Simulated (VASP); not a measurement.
Crystal: Co.

```
CELL_PARAMETERS angstrom
2.45398 0.00000 0.00000
-1.22699 2.12521 0.00000
0.00000 0.00000 8.03395
ATOMIC_POSITIONS crystal
Co 0.66667 0.33333 0.75000
Co 0.00000 0.00000 0.50000
Co 0.33333 0.66667 0.25000
Co 0.00000 0.00000 0.00000
```

Program: VASP 6.6.1. Alike in all runs: task single point; potentials or basis VASP PAW PBE potentials, release 64 (Co); spin collinear, ferromagnetic start; cell as given; k mesh 12 × 12 × 4; cutoff (eV) 520; smearing fermi-dirac 0.05 eV.

Task: Order these runs on this cell by their pressure, lowest first.
A. level revPBE
B. level BLYP+D3(BJ)
C. level PBEsol+D3(BJ)
D. level RPBE+D3(BJ)

Result: D (-17.4 GPa), C (-8.4 GPa), B (2.4 GPa), A (13.0 GPa).

Caveats: the PAW data sets were made with another functional, which shifts forces and pressure a little; the cell stands under tension (at least some runs); the dispersion term is far too large for a dense solid, which distorts pressure and volume (at least some runs); the cell stands under pressure (at least some runs).

Timing: 4 timed runs behind this (inputs of 4 atoms) took 73 s to 1.9 min of wall time each, on one MPI rank of AMD EPYC 9R45 (Zen 5) or Intel Xeon 6975P-C (Granite Rapids). The hosts were shared with other jobs, which can slow a run.
